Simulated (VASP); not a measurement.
# Fe (P6_3/mmc) in VASP: notebook

The runs below take Fe through single point, with revPBE.

All numbers are computed with VASP 6.6.1; they aren't measurements. Logs are shortened: lines on timing, memory, paths and dates and some standing lists are left out, and cuts for length are marked.

## Step 1: The cell of the first run

The structure is hexagonal, space group P6_3/mmc (No. 194). Conventional cell: a = 2.474 Å, b = 2.474 Å, c = 3.913 Å, α = 90.00°, β = 90.00°, γ = 120.00°. Within 3.2 Å of Fe (site symmetry -6m2) lie 12 Fe at 2.42 to 2.47 Å.

This isn't the form of Fe at room conditions, which is bcc.

## Step 2: Single point, revPBE

File INCAR:

```
SYSTEM = Fe
PREC = Accurate ; ENCUT = 600
EDIFF = 1E-6 ; ISMEAR = -1
SIGMA = 0.1 ; LREAL = .False.
LASPH = .True. ; NELM = 120
ALGO = Normal ; ISIF = 2
LWAVE = .False. ; LCHARG = .False.
GGA = RE ; NBANDS = 15
GGA_COMPAT = .False.
```

File KPOINTS:

```
Automatic mesh
0
Gamma
  14 14 8
  0 0 0
```

File POSCAR:

```
Fe
1.0
    2.4739776775      0.0000000000      0.0000000000
   -1.2369888388      2.1425275171      0.0000000000
    0.0000000000      0.0000000000      3.9125644607
Fe
2
Direct
    0.3333333333      0.6666666667      0.2500000000
    0.6666666667      0.3333333333      0.7500000000
```

Potentials or basis: VASP PAW PBE potentials, release 64 (Fe).

Launch:

```console
> cat potpaw_PBE.64/Fe/POTCAR > POTCAR
> mpirun -np 1 vasp_std > vasp.out
```

OUTCAR:

```text
SYSTEM = Fe
   PREC = Accurate
   ENCUT = 600
   EDIFF = 1E-6
   ISMEAR = -1
   LREAL = .False.
   LASPH = .True.
   NELM = 120
   ISIF = 2
   GGA = RE

 ion  position               nearest neighbor table
   1  0.333  0.667  0.250-   2 2.42   2 2.42   2 2.42   2 2.42   2 2.42   2 2.42
   2  0.667  0.333  0.750-   1 2.42   1 2.42   1 2.42   1 2.42   1 2.42   1 2.42

  LATTYP: Found a hexagonal cell.
 ALAT       =     2.4739776775
 C/A-ratio  =     1.5814873741

  Lattice vectors:

 A1 = (   2.4739776775,   0.0000000000,   0.0000000000)
 A2 = (  -1.2369888388,   2.1425275171,   0.0000000000)
 A3 = (   0.0000000000,   0.0000000000,   3.9125644607)

Analysis of symmetry for initial positions (statically):
=====================================================================
 Subroutine PRICEL returns:
 Original cell was already a primitive cell.

 Routine SETGRP: Setting up the symmetry group for a
 hexagonal supercell.

 Subroutine GETGRP returns: Found 24 space group operations
 (whereof 12 operations were pure point group operations)
 out of a pool of 24 trial point group operations.

The static configuration has the point symmetry D_3d.
 The point group associated with its full space group is D_6h.

Analysis of symmetry for dynamics (positions and initial velocities):
=====================================================================
 Subroutine PRICEL returns:
 Original cell was already a primitive cell.

 Routine SETGRP: Setting up the symmetry group for a
 hexagonal supercell.

 Subroutine GETGRP returns: Found 24 space group operations
 (whereof 12 operations were pure point group operations)
 out of a pool of 24 trial point group operations.

The dynamic configuration has the point symmetry D_3d.
 The point group associated with its full space group is D_6h.

 Subroutine INISYM returns: Found 24 space group operations
 (whereof 12 operations are pure point group operations),
 and found     1 'primitive' translations

----------------------------------------------------------------------------------------

                                     Primitive cell

  volume of cell :      20.7388

  direct lattice vectors                    reciprocal lattice vectors
     2.473977678  0.000000000  0.000000000     0.404207366  0.233369231  0.000000000
    -1.236988839  2.142527517  0.000000000     0.000000000  0.466738463  0.000000000
     0.000000000  0.000000000  3.912564461     0.000000000  0.000000000  0.255586843

  length of vectors
     2.473977678  2.473977678  3.912564461     0.466738463  0.466738463  0.255586843

  position of ions in fractional coordinates (direct lattice)
     0.333333333  0.666666667  0.250000000
     0.666666667  0.333333333  0.750000000

  ion indices of the primitive-cell ions
   primitive index   ion index
                 1           1
                 2           2

----------------------------------------------------------------------------------------

 KPOINTS: Automatic mesh

Automatic generation of k-mesh.
 Grid dimensions read from file:
 generate k-points for:   14   14    8

 Generating k-lattice:

  Cartesian coordinates                     Fractional coordinates (reciprocal lattice)
     0.028871955  0.016669231  0.000000000     0.071428571 -0.000000000  0.000000000
     0.000000000  0.033338462  0.000000000     0.000000000  0.071428571  0.000000000
     0.000000000  0.000000000  0.031948355     0.000000000  0.000000000  0.125000000

  Length of vectors
     0.033338462  0.033338462  0.031948355

  Shift w.r.t. Gamma in fractional coordinates (k-lattice)
     0.000000000  0.000000000  0.000000000

 Subroutine IBZKPT returns following result:
 ===========================================

 Found    120 irreducible k-points:

 Following reciprocal coordinates:
            Coordinates               Weight
  0.000000  0.000000  0.000000      1.000000
  0.071429 -0.000000  0.000000      6.000000
  0.142857 -0.000000  0.000000      6.000000
  0.214286 -0.000000  0.000000      6.000000
  0.285714 -0.000000  0.000000      6.000000
  0.357143 -0.000000  0.000000      6.000000
[... 16 lines left out ...]
  0.285714  0.285714  0.000000      6.000000
  0.357143  0.285714  0.000000      6.000000
 [... further k-points ...]
   k-points           NKPTS =    120   k-points in BZ     NKDIM =    120   number of bands    NBANDS=     15
   number of dos      NEDOS =    301   number of ions     NIONS =      2
   total plane-waves  NPLWV =  12800
   dimension x,y,z NGX =    20 NGY =   20 NGZ =   32
   dimension x,y,z NGXF=    40 NGYF=   40 NGZF=   64
   ions per type =               2
   NGX,Y,Z   is equivalent  to a cutoff of  13.44, 13.44, 13.60 a.u.
   NGXF,Y,Z  is equivalent  to a cutoff of  26.88, 26.88, 27.19 a.u.
 SYSTEM =  Fe
   PREC   = accura    normal or accurate (medium, high low for compatibility)
   ISTART =      0    job   : 0-new  1-cont  2-samecut
   ICHARG =      2    charge: 1-file 2-atom 10-const
   ISPIN  =      1    spin polarized calculation?
   LNONCOLLINEAR =      F non collinear calculations
   LSORBIT =      F    spin-orbit coupling
   LASPH  =      T    aspherical Exc in radial PAW
   ENCUT  =  600.0 eV  44.10 Ry    6.64 a.u.   4.94  4.94  7.81*2*pi/ulx,y,z
   NELM   =    120;   NELMIN=  2; NELMDL= -5     # of ELM steps
   EDIFF  = 0.1E-05   stopping-criterion for ELM
   LREAL  =      F    real-space projection
   EDIFFG = 0.1E-04   stopping-criterion for IOM
   NSW    =      0    number of steps for IOM
   IBRION =     -1    ionic relax: 0-MD 1-quasi-New 2-CG
   NFREE  =      0    steps in history (QN), initial steepest desc. (CG)
   ISIF   =      2    stress and relaxation
   ISYM   =      2    0-nonsym 1-usesym 2-fastsym
   POTIM  = 0.5000    time-step for ionic-motion
   TEBEG  =    0.0;   TEEND  =   0.0 temperature during run
   PSTRESS=    0.0 pullay stress
   NELECT =      16.0000    total number of electrons
   NUPDOWN=      -1.0000    fix difference up-down
   EMIN   =  10.00;   EMAX   =-10.00  energy-range for DOS
   EFERMI =   0.00;   METHOD = LEGACY
   ISMEAR =    -1;   SIGMA  =   0.10  broadening in eV -4-tet -1-fermi 0-gaus
   EFERMI_NEDOS =   21; number of points for ismear=-14 and -15
   IALGO  =     38    algorithm
   IMIX   =      4    mixing-type and parameters
     AMIX     =   0.40;   BMIX     =  1.00
     AMIX_MAG =   1.60;   BMIX_MAG =  1.00
  volume/ion in A,a.u.               =      10.37        69.98
  Fermi-wavevector in a.u.,A,eV,Ry     =   1.501482  2.837390 30.673648  2.254450
  Thomas-Fermi vector in A             =   2.612847
   LORBIT       =      0    0 simple, 1 ext, 2 COOP (PROOUT), +10 PAW based schemes
   GGA     = RE    functional components
   LHFCALC =     F    Hartree Fock is set to
   AEXX    =    0.0000 exact exchange contribution
   IVDW    =     0    specifies the selected vdW correction
   LEPSILON=     F    determine dielectric tensor
   LRPA    =     F    only Hartree local field effects (RPA)
 non-spin polarized calculation
  energy-cutoff  :      600.00
  volume of cell :       20.74
 maximum number of plane-waves:       708
 NGX is ok and might be reduce to    20
   NGX =  9   NGY =  9   NGZ = 15

 number of electron      16.0000001 magnetization

 Free energy of the ion-electron system (eV)
  ---------------------------------------------------
  ext. energy  EPLUGINS =         0.00000000
  ---------------------------------------------------
  free energy    TOTEN  =       -15.46075449 eV

  energy without entropy =      -15.37048518  energy(sigma->0) =      -15.41561983

 E-fermi :   6.7931     XC(G=0): -13.6304

 val. band max:        6.7926325285   @ k =   0.4286  -0.0000   0.2500
 cond. band min:       6.7932128249   @ k =   0.1429   0.1429   0.2500
 fundamental gap:      0.0005802964
 Fermi energy:         6.7931136446

 k-point     1 :       0.0000    0.0000    0.0000
  band No.  band energies     occupation
      1      -2.0145      2.00000
      2       1.9786      2.00000
      3       5.1966      2.00000
      4       5.1966      2.00000
      5       5.3172      2.00000
      6       5.6478      1.99998
      7       5.6478      1.99998
      8       5.9784      1.99942
      9       5.9784      1.99942
     10       7.3210      0.01014
     11       7.4880      0.00192
     12       7.4880      0.00192
     13      15.3988      0.00000
     14      28.5208      0.00000
     15      32.1304      0.00000

 k-point     2 :       0.0714   -0.0000    0.0000
  band No.  band energies     occupation
      1      -1.8277      2.00000
      2       2.0994      2.00000
      3       4.9637      2.00000
      4       5.3002      2.00000
      5       5.5064      1.99999
      6       5.6002      1.99999
      7       5.7383      1.99995
      8       5.8305      1.99987
      9       5.9075      1.99971
     10       6.3490      1.97671
     11       7.5220      0.00137
     12       8.7174      0.00000
     13      15.4103      0.00000
     14      27.6988      0.00000
     15      30.1503      0.00000

 k-point     3 :       0.1429   -0.0000    0.0000
  band No.  band energies     occupation
      1      -1.2834      2.00000
      2       2.4178      2.00000
      3       4.6273      2.00000
      4       5.0845      2.00000
      5       5.4353      2.00000
      6       5.5985      1.99999
      7       5.7256      1.99995
      8       5.8088      1.99989
      9       5.9729      1.99945
     10       5.9972      1.99930
     11       7.6011      0.00062
     12      10.1753      0.00000
     13      15.4536      0.00000
     14      25.0979      0.00000
     15      28.5750      0.00000

 k-point     4 :       0.2143   -0.0000    0.0000
  band No.  band energies     occupation
      1      -0.4372      2.00000
      2       2.7761      2.00000
      3       4.2705      2.00000
      4       4.3162      2.00000
      5       5.2949      2.00000
      6       5.4927      2.00000
      7       5.7859      1.99992
      8       6.0527      1.99878
      9       6.1869      1.99535
     10       6.3875      1.96597
     11       7.6869      0.00026
     12      11.7568      0.00000
     13      15.5417      0.00000
     14      22.0656      0.00000
     15      26.6074      0.00000
[... 307 lines left out ...]
 k-point    22 :       0.3571    0.2143    0.0000
  band No.  band energies     occupation
      1       2.8768      2.00000
      2       3.0148      2.00000
      3       3.0629      2.00000
      4       3.9326      2.00000
      5       4.7414      2.00000
      6       5.1094      2.00000
      7       5.9086      1.99971
      8       7.2665      0.01743
      9       7.6396      0.00042
     10       7.6599      0.00034
     11      10.5076      0.00000
     12      12.9165      0.00000
     13      16.6465      0.00000
     14      19.0796      0.00000
     15      19.5240      0.00000

 k-point    23 :       0.2857    0.2857    0.0000
  band No.  band energies     occupation
      1       2.9092      2.00000
      2       3.1373      2.00000
      3       3.4128      2.00000
      4       3.5419      2.00000
      5       4.7112      2.00000
      6       5.0720      2.00000
      7       5.9571      1.99953
      8       7.1124      0.07889
      9       7.6293      0.00047
     10       7.6397      0.00042
     11      10.5883      0.00000
     12      14.5323      0.00000
     13      14.6460      0.00000
     14      19.1538      0.00000
     15      19.6631      0.00000

 k-point    24 :       0.3571    0.2857    0.0000
  band No.  band energies     occupation
      1       2.8856      2.00000
      2       3.2652      2.00000
      3       3.3260      2.00000
      4       3.6875      2.00000
      5       4.7699      2.00000
      6       4.9291      2.00000
      7       6.0520      1.99879
      8       7.3053      0.01186
      9       7.4898      0.00188
     10       7.6150      0.00054
     11      11.8551      0.00000
     12      12.9593      0.00000
     13      14.4513      0.00000
     14      20.3021      0.00000
     15      20.5915      0.00000

 [... further k-points ...]

------------------------ aborting loop because EDIFF is reached ----------------------------------------

  FORCE on cell =-STRESS in cart. coord.  units (eV):
  Direction    XX          YY          ZZ          XY          YZ          ZX
  --------------------------------------------------------------------------------------
  -------------------------------------------------------------------------------------
  Total       -0.0699861     -0.0699861     -0.0980117      0.0000000     -0.0000000      0.0000000
  in kB       -5.4067799     -5.4067799     -7.5718996      0.0000000     -0.0000000      0.0000000
  external PRESSURE =      -6.1284865 kB  Pullay stress =       0.0000000 kB

 VOLUME and BASIS-vectors are now :
 -----------------------------------------------------------------------------
  energy-cutoff  :      600.00
  volume of cell :       20.74
      direct lattice vectors                 reciprocal lattice vectors
     2.473977678  0.000000000  0.000000000     0.404207366  0.233369231  0.000000000
    -1.236988839  2.142527517  0.000000000     0.000000000  0.466738463  0.000000000
     0.000000000  0.000000000  3.912564461     0.000000000  0.000000000  0.255586843

 POSITION                                       TOTAL-FORCE (eV/Angst)
 -----------------------------------------------------------------------------------
     -0.00000      1.42835      0.97814        -0.000000      0.000000      0.000000
      1.23699      0.71418      2.93442         0.000000     -0.000000      0.000000
 -----------------------------------------------------------------------------------
    total drift:                                0.000000     -0.000000     -0.000000

  FREE ENERGIE OF THE ION-ELECTRON SYSTEM (eV)
  ---------------------------------------------------
  free  energy   TOTEN  =       -15.4607544874 eV

  energy  without entropy=      -15.3704851813  energy(sigma->0) =      -15.41561983
```

Run time: 22 s. Hardware: 1 thread of Intel Xeon Platinum 8559C (Emerald Rapids), shared host; peak memory 0.16 GiB.

What came out:

| Item | Value |
| --- | --- |
| Free energy | -15.4608 eV |
| Pressure | -0.6 GPa |
| Band gap on the k mesh | zero (bands 8 and 9 overlap by 1.79 eV) |

Levels at points of the mesh, in eV from the Fermi level:
| k point | band 5 | band 6 | band 7 | band 8 | band 9 | band 10 | band 11 | band 12 |
| --- | --- | --- | --- | --- | --- | --- | --- | --- |
| (0.00, 0.00, 0.00) | -1.48 | -1.15 | -1.15 | -0.81 | -0.81 | 0.53 | 0.69 | 0.69 |
| (0.50, 0.00, 0.00) | -1.89 | -1.48 | -1.03 | 0.80 | 1.02 | 1.05 | 2.62 | 4.73 |
| (0.00, 0.00, 0.50) | -1.71 | -1.71 | -1.71 | -1.71 | 0.31 | 0.31 | 0.31 | 0.31 |
| (0.50, 0.00, 0.50) | -0.62 | -0.62 | 0.11 | 0.11 | 0.93 | 0.93 | 2.44 | 2.44 |

Caveat: the PAW data sets were made with another functional, which shifts forces and pressure a little; the run has no spin polarisation. Spin polarisation is off, so any magnetic state and its effect on volume and gap are missing.

## Step 3: Single point, revPBE (9.54 Å³/atom)

This run uses another cell than the first one, of 9.54 Å³/atom.

File INCAR:

```
PREC = Accurate
ENCUT = 600
EDIFF = 1E-6
ISMEAR = -1
SIGMA = 0.1
LREAL = False
LASPH = True
NELM = 120
ALGO = Normal
ISIF = 2
LWAVE = False
LCHARG = False
GGA = RE
NBANDS = 15
GGA_COMPAT = False
```

File KPOINTS:

```
Automatic mesh
0
Gamma
  16 16 9
```

File POSCAR:

```
Fe
1.0
    2.4061630455      0.0000000000      0.0000000000
   -1.2030815228      2.0837983230      0.0000000000
    0.0000000000      0.0000000000      3.8053164763
Fe
2
Direct
    0.3333333333      0.6666666667      0.2500000000
    0.6666666667      0.3333333333      0.7500000000
```

Potentials or basis: VASP PAW PBE potentials, release 64 (Fe).

Launch:

```console
> cat potpaw_PBE.64/Fe/POTCAR > POTCAR
> mpirun -np 1 vasp_std > vasp.out
```

Run time: 24 s. Hardware: 1 thread of Intel Xeon Platinum 8559C (Emerald Rapids), shared host; peak memory 0.16 GiB.

Results (log left out):

```yaml
Free_energy: -15.3369 eV
Pressure: 26.6 GPa
Band_gap_on_the_k_mesh: zero (bands 8 and 9 overlap by 2.06 eV)
```

Stress tensor (GPa, compression positive):
```
26.38  0.00  0.00
 0.00 26.38  0.00
 0.00  0.00 27.17
```

Levels at points of the mesh, in eV from the Fermi level:
```csv
k point,band 4,band 5,band 6,band 7,band 8,band 9,band 10,band 11,band 12,band 13
"(0.00, 0.00, 0.00)",-1.81,-1.67,-1.30,-1.30,-0.92,-0.92,0.56,0.78,0.78,9.47
"(0.50, 0.00, 0.00)",-2.18,-2.14,-1.66,-1.16,0.90,1.15,1.19,2.91,5.23,11.91
```

Caveat: the cell stands under pressure; the PAW data sets were made with another functional, which shifts forces and pressure a little; the run has no spin polarisation. Spin polarisation is off, so any magnetic state and its effect on volume and gap are missing.
